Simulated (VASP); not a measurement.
# W16S31 (a cell with a defect) in VASP: notebook

The runs below take W16S31 (a cell with a defect) through single point, with PBE.

Everything below comes from runs of VASP 6.6.1. Logs are shortened: lines on timing, memory, paths and dates and some standing lists are left out, and cuts for length are marked.

## 1. The cell of the first run

The cell holds a defect, 47 atoms: a = 6.316 Å, b = 10.940 Å, c = 12.461 Å, α = 94.20°, β = 97.28°, γ = 90.00°.

## 2. Single point, PBE, collinear spin, zero start

INCAR

```
SYSTEM = W16S31
PREC = Accurate
ENCUT = 520
EDIFF = 1E-6
ISMEAR = 0
SIGMA = 0.05
LREAL = Auto
LASPH = .True.
NELM = 150
ALGO = Normal
ISIF = 2
LWAVE = .False.
LCHARG = .False.
ISPIN = 2
MAGMOM = 0 0 0 0 0 0 0 0 0 0 0 0 0 0 0 0 0 0 0 0 0 0 0 0 0 0 0 0 0 0 0 0 0 0 0 0 0 0 0 0 0 0 0 0 0 0 0
LORBIT = 11
LMAXMIX = 4
GGA = PE
NBANDS = 238
LUSENCCL = .False.
```

KPOINTS

```
regular mesh
0
Gamma
  2 1 1
  0 0 0
```

POSCAR

```
W16S31
1.0
   -3.1580000000     -5.4698160000     -0.0000010000
    9.4740000000     -5.4698160000      0.0000000000
    0.0000000000      1.8232720000     12.3266670000
W S
16 31
Direct
    0.0007795076      0.0004777921      0.0013642632
    0.5008880843      0.0004850229      0.0019656681
    0.2507723701      0.2505209080      0.0019321116
    0.3682555971      0.1221232955      0.5031130377
    0.7510697567      0.2505441780      0.0019964179
    0.8837617013      0.1221376602      0.5030938101
    0.5009695697      0.5006722165      0.0021828344
    0.6243711054      0.3730011317      0.4964207768
    0.0009080923      0.5006366430      0.0021795276
    0.1248071528      0.3716944793      0.4982294334
    0.7509624412      0.7507565601      0.0021745714
    0.8748249514      0.6254690451      0.4971427531
    0.2508566805      0.7507323524      0.0021676665
    0.3741577467      0.6255011969      0.4971248055
    0.1260975240      0.8822599041      0.5034868679
    0.6257212679      0.8781196747      0.5022429304
    0.5937708797      0.0314017454      0.3750280457
    0.3376721498      0.2731220015      0.3713279191
    0.4688648817      0.1566573936      0.8742686423
    0.8480180187      0.2731409586      0.3712936771
    0.9687980784      0.1568055611      0.8739849415
    0.5922501786      0.5311223790      0.3689983037
    0.7187821861      0.4067931285      0.8743143745
    0.0925413243      0.5294377947      0.3701482874
    0.2188491484      0.4067749077      0.8742882035
    0.8475159018      0.7896761656      0.3740409886
    0.9687360154      0.6566145120      0.8743728058
    0.3395127225      0.7896907693      0.3739863119
    0.4688319575      0.6566370268      0.8743856697
    0.2190695188      0.9064490925      0.8740109454
    0.7184140965      0.9064163963      0.8739895466
    0.1587697607      0.0537921476      0.6338187979
    0.6579810684      0.0563614637      0.6299153455
    0.4092378133      0.3011219893      0.6263403251
    0.5330614914      0.1778908393      0.1296877273
    0.9049003608      0.3011348475      0.6263444620
    0.0330967784      0.1772197555      0.1296222236
    0.6563891721      0.5512988648      0.6240043347
    0.7830604916      0.4277405326      0.1298351327
    0.1564217124      0.5517096678      0.6239368105
    0.2830852431      0.4277361388      0.1298030509
    0.9105302389      0.8017021862      0.6279961742
    0.0330823397      0.6781674074      0.1300320257
    0.4043790391      0.8016971871      0.6279512547
    0.5330370742      0.6782039475      0.1300036966
    0.2822576586      0.9285877781      0.1298612114
    0.7837669909      0.9285608933      0.1298949524
```

Potentials or basis: VASP PAW PBE potentials, release 64 (W_sv, S).

Command:

```console
$ cat potpaw_PBE.64/W_sv/POTCAR potpaw_PBE.64/S/POTCAR > POTCAR
$ mpirun -np 1 vasp_std > vasp.out
```

OUTCAR:

```text
SYSTEM = W16S31
   PREC = Accurate
   ENCUT = 520
   EDIFF = 1E-6
   ISMEAR = 0
   LREAL = Auto
   LASPH = .True.
   NELM = 150
   ISIF = 2
   ISPIN = 2
   LORBIT = 11
   GGA = PE

 ion  position               nearest neighbor table
   1  0.001  0.000  0.001-  30 2.41  37 2.41  21 2.41  31 2.41  47 2.41  46 2.41  13 3.16  11 3.16
                             3 3.16   5 3.16   2 3.16   2 3.16
   2  0.501  0.000  0.002-  31 2.41  46 2.41  35 2.41  19 2.41  30 2.41  47 2.41  11 3.16  13 3.16
                             1 3.16   1 3.16   3 3.16   5 3.16
   3  0.251  0.251  0.002-  19 2.41  41 2.41  21 2.41  37 2.41  25 2.41  35 2.41   5 3.16   1 3.16
                             9 3.16   2 3.16   7 3.16   5 3.16
   4  0.368  0.122  0.503-  32 2.38  34 2.39  18 2.40  33 2.41  17 2.43  15 3.04   6 3.06  16 3.13
                            10 3.13   8 3.20   6 3.26
   5  0.751  0.251  0.002-  35 2.41  39 2.41  21 2.41  19 2.41  23 2.41  37 2.41   3 3.16   1 3.16
                             9 3.16   2 3.16   7 3.16   3 3.16
   6  0.884  0.122  0.503-  32 2.39  36 2.39  20 2.40  33 2.41  17 2.43  15 3.04   4 3.06  16 3.13
                            10 3.13   8 3.20   4 3.26
   7  0.501  0.501  0.002-  41 2.41  23 2.41  29 2.41  39 2.41  25 2.41  45 2.41   9 3.16   9 3.16
                            11 3.16  13 3.16   5 3.16   3 3.16
   8  0.624  0.373  0.496-  34 2.41  38 2.42  36 2.42  22 2.42  20 2.43  18 2.44  10 3.16  10 3.16
                            12 3.18  14 3.18   6 3.20   4 3.20
   9  0.001  0.501  0.002-  39 2.41  27 2.41  25 2.41  41 2.41  23 2.41  43 2.41   7 3.16   5 3.16
[... 44 lines left out ...]
  46  0.282  0.929  0.130-   1 2.41   2 2.41  13 2.41
  47  0.784  0.929  0.130-   1 2.41   2 2.41  11 2.41

  LATTYP: Found a triclinic cell.
 ALAT       =     6.3159996100
 B/A-ratio  =     3.3752483849
 C/A-ratio  =     2.6253187442
 COS(alpha) =     0.0403674959
 COS(beta)  =     0.6665856118
 COS(gamma) =     0.6666177317

  Lattice vectors:

 A1 = (   3.1580000000,   5.4698160000,   0.0000010000)
 A2 = (  15.7900000000,   7.2930880000,  12.3266690000)
 A3 = (   6.3160000000,   9.1163600000, -12.3266650000)

Analysis of symmetry for initial positions (statically):
=====================================================================
 Subroutine PRICEL returns:
 Original cell was already a primitive cell.

 Routine SETGRP: Setting up the symmetry group for a
 triclinic supercell.

 Subroutine GETGRP returns: Found  1 space group operations
 (whereof  1 operations were pure point group operations)
 out of a pool of  2 trial point group operations.

The static configuration has the point symmetry C_1 .

Analysis of symmetry for dynamics (positions and initial velocities):
=====================================================================
 Subroutine PRICEL returns:
 Original cell was already a primitive cell.

 Routine SETGRP: Setting up the symmetry group for a
 triclinic supercell.
[... 234 lines left out ...]

 E-fermi :   7.5563     XC(G=0): -10.8411

 val. band max:        7.2233805743   @ k =   0.0000   0.0000   0.0000
 cond. band min:       7.8632287814   @ k =   0.5000   0.0000   0.0000
 fundamental gap:      0.6398482071
 Fermi energy:         7.5562708579

 spin component 1

 k-point     1 :       0.0000    0.0000    0.0000
  band No.  band energies     occupation
      1     -67.4452      1.00000
      2     -67.3913      1.00000
      3     -67.3800      1.00000
      4     -67.3711      1.00000
      5     -67.3679      1.00000
      6     -67.3624      1.00000
[... 429 lines left out ...]
    216       8.8566      0.00000
    217       8.8660      0.00000
 Fermi energy:         7.5562708579

 spin component 2

 k-point     1 :       0.0000    0.0000    0.0000
  band No.  band energies     occupation
      1     -67.4452      1.00000
      2     -67.3913      1.00000
      3     -67.3800      1.00000
      4     -67.3711      1.00000
      5     -67.3679      1.00000
      6     -67.3624      1.00000
[... 429 lines left out ...]
    216       8.8566      0.00000
    217       8.8660      0.00000
 [bands above 217 left out]

------------------------ aborting loop because EDIFF is reached ----------------------------------------

  FORCE on cell =-STRESS in cart. coord.  units (eV):
  Direction    XX          YY          ZZ          XY          YZ          ZX
  --------------------------------------------------------------------------------------
  -------------------------------------------------------------------------------------
  Total       12.8296625     10.5695161     17.1044562     -1.9141681      0.3481015      0.2335706
  in kB       24.1343343     19.8826926     32.1758007     -3.6008097      0.6548260      0.4393779
  external PRESSURE =      25.3976092 kB  Pullay stress =       0.0000000 kB

 VOLUME and BASIS-vectors are now :
 -----------------------------------------------------------------------------
  energy-cutoff  :      520.00
  volume of cell :      851.71
      direct lattice vectors                 reciprocal lattice vectors
    -3.158000000 -5.469816000 -0.000001000    -0.079164029 -0.137116132  0.020281233
     9.474000000 -5.469816000  0.000000000     0.079164027 -0.045705377  0.006760411
     0.000000000  1.823272000 12.326667000    -0.000000006 -0.000000011  0.081124932

 POSITION                                       TOTAL-FORCE (eV/Angst)
 -----------------------------------------------------------------------------------
      0.00206     -0.00439      0.01682         0.001711     -0.000117      0.001170
     -1.57721     -2.73883      0.02423         0.001368      0.000041     -0.000624
      1.58150     -2.73846      0.02382         0.000295      0.000631     -0.002964
     -0.00596     -1.76497      6.20171        -0.003987     -0.001050      0.005874
      0.00178     -5.47500      0.02461         0.000708      0.000833     -0.002186
     -1.63379     -4.58481      6.20147        -0.002347     -0.001453      0.003108
[... 39 lines left out ...]
      7.90607     -6.38633      1.60076        -0.003369      0.002413      0.006253
      6.32205     -9.12928      1.60117        -0.003665      0.001457      0.006381
 -----------------------------------------------------------------------------------
    total drift:                                0.000818      0.020054      0.030382

  FREE ENERGIE OF THE ION-ELECTRON SYSTEM (eV)
  ---------------------------------------------------
  free  energy   TOTEN  =      -370.4040140845 eV

  energy  without entropy=     -370.4040140845  energy(sigma->0) =     -370.40401408

 total charge

# of ion       s       p       d       tot
------------------------------------------
    1        2.318   6.333   3.385  12.035
    2        2.317   6.332   3.383  12.031
    3        2.317   6.332   3.383  12.032
    4        2.322   6.306   3.341  11.968
    5        2.317   6.332   3.384  12.032
    6        2.322   6.306   3.341  11.969
[... 39 lines left out ...]
   46        1.360   2.366   0.000   3.726
   47        1.360   2.367   0.000   3.726
--------------------------------------------------
tot         79.242 174.496  53.966 307.704

 magnetization (x)

# of ion       s       p       d       tot
------------------------------------------
    1        0.000   0.000   0.000   0.000
    2        0.000   0.000   0.000   0.000
    3        0.000  -0.000   0.000   0.000
    4        0.000   0.000   0.000   0.000
    5        0.000   0.000   0.000   0.000
    6       -0.000  -0.000   0.000   0.000
[... 39 lines left out ...]
   46        0.000  -0.000   0.000   0.000
   47       -0.000  -0.000   0.000  -0.000
--------------------------------------------------
tot         -0.000  -0.000   0.000   0.000
```

It took 4.9 min on 1 × NVIDIA H100 80GB with 1 thread of Intel Xeon Platinum 8481C at 2.70GHz (Sapphire Rapids), shared host; peak memory 2 GiB.

Results:

| Property | Result |
| --- | --- |
| Free energy | -370.4040 eV |
| Pressure | 2.5 GPa |
| Largest force | 0.017 eV/Å |
| Band gap on the k mesh | 0.64 eV |
| Net moment | 0.00 μB per cell |
| Valence electrons inside the program's atomic spheres | W 12.04, 12.03, 11.97, 12.00, 12.01 (each value once); S 3.72, 3.73, 3.71 (each value once) |

Forces on the atoms (eV/Å):
```
W    0.002  0.000  0.001
W    0.001  0.000 -0.001
W    0.000  0.001 -0.003
W   -0.004 -0.001  0.006
W    0.001  0.001 -0.002
W   -0.002 -0.001  0.003
W    0.002  0.000 -0.001
W   -0.002  0.004  0.003
W    0.002 -0.001 -0.001
W    0.008 -0.001  0.003
W    0.002  0.000  0.003
W   -0.001  0.000 -0.003
W    0.002  0.000  0.003
W   -0.002  0.002 -0.004
W    0.006 -0.005 -0.009
W    0.008 -0.006 -0.013
S   -0.006  0.001 -0.009
S   -0.006 -0.004  0.001
S    0.003 -0.001 -0.003
S   -0.005  0.002  0.005
S    0.003 -0.001 -0.002
S    0.000 -0.003 -0.004
S    0.000  0.000 -0.003
S    0.001  0.000 -0.002
S    0.000  0.000 -0.003
S   -0.006  0.015 -0.007
S   -0.002  0.001 -0.002
S   -0.013 -0.003 -0.005
S   -0.002  0.001 -0.002
S    0.003  0.000  0.000
S    0.000 -0.001  0.002
S    0.000  0.002  0.011
S    0.008 -0.003  0.001
S    0.005 -0.001  0.001
S   -0.001  0.000  0.003
S    0.002 -0.004 -0.003
S   -0.003  0.000  0.001
S    0.002  0.000  0.008
S   -0.001  0.001  0.001
S   -0.001  0.003  0.004
S   -0.001  0.000  0.002
S    0.002  0.003  0.002
S   -0.001  0.000  0.004
S    0.000 -0.003 -0.003
S    0.001 -0.001  0.005
S   -0.003  0.002  0.006
S   -0.004  0.001  0.006
```

Caveat: the k points lie up to 0.58 Å⁻¹ apart; spin-orbit coupling is left out, which moves the levels of the heavy elements.

[end of part 1 of 2]
